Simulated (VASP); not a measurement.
Set up this calculation in VASP 6.6.1, as the native input.

- Task: single point
- Functional: r2SCAN
- Potentials or basis: VASP PAW PBE potentials, release 64 (B, P)
- Cutoff: 550 eV
- k mesh: 10 × 10 × 10
- Occupations: gaussian, width 0.02 eV
- Spin: no spin polarisation
- Dipole correction: no
- Further INCAR settings: ALGO = Normal; EDIFF = 1e-06; NBANDS = 11

The system is BP.

```
B P
1.0
     0.00000    2.33437    2.33437
     2.33437    0.00000    2.33437
     2.33437    2.33437    0.00000
B P
1 1
Direct
  0.00000 0.00000 0.00000
  0.25000 0.25000 0.25000
```

The input as run:

POSCAR

```
BP
1.0
    0.0000000000      2.3343696949      2.3343696949
    2.3343696949      0.0000000000      2.3343696949
    2.3343696949      2.3343696949      0.0000000000
B P
1 1
Direct
    0.0000000000      0.0000000000      0.0000000000
    0.2500000000      0.2500000000      0.2500000000
```

INCAR.step1

```
PREC = Accurate
ENCUT = 550
ISMEAR = 0
SIGMA = 0.02
LREAL = False
LASPH = True
NELM = 120
NBANDS = 11
GGA = PE
ALGO = Normal
EDIFF = 1E-5
LWAVE = True
LCHARG = False
GGA_COMPAT = False
```

INCAR.step2

```
PREC = Accurate
ENCUT = 550
EDIFF = 1E-6
ISMEAR = 0
SIGMA = 0.02
LREAL = False
LASPH = True
NELM = 120
ALGO = Normal
ISIF = 2
LWAVE = False
LCHARG = False
METAGGA = R2SCAN
LMIXTAU = True
NBANDS = 11
ISTART = 1
GGA_COMPAT = False
```

KPOINTS

```
regular mesh
0
Gamma
  10 10 10
```

Potentials or basis: VASP PAW PBE potentials, release 64 (B, P).

Launch:

```bash
$ cat potpaw_PBE.64/B/POTCAR potpaw_PBE.64/P/POTCAR > POTCAR
$ cp INCAR.step1 INCAR
$ mpirun -np 1 vasp_std > vasp.out
$ cp INCAR.step2 INCAR
$ mpirun -np 1 vasp_std > vasp.out
```

It gave:

```yaml
Pressure: -12.8 GPa
Band_gap_on_the_k_mesh: 1.56 eV (least direct gap 3.53 eV)
```

Caveat: the cell stands under tension; the PAW data sets were made with another functional, which shifts forces and pressure a little.

Wall time 2 min on 1 thread of Intel Xeon 8259CL, with other jobs on the host, peak memory 0.16 GiB.
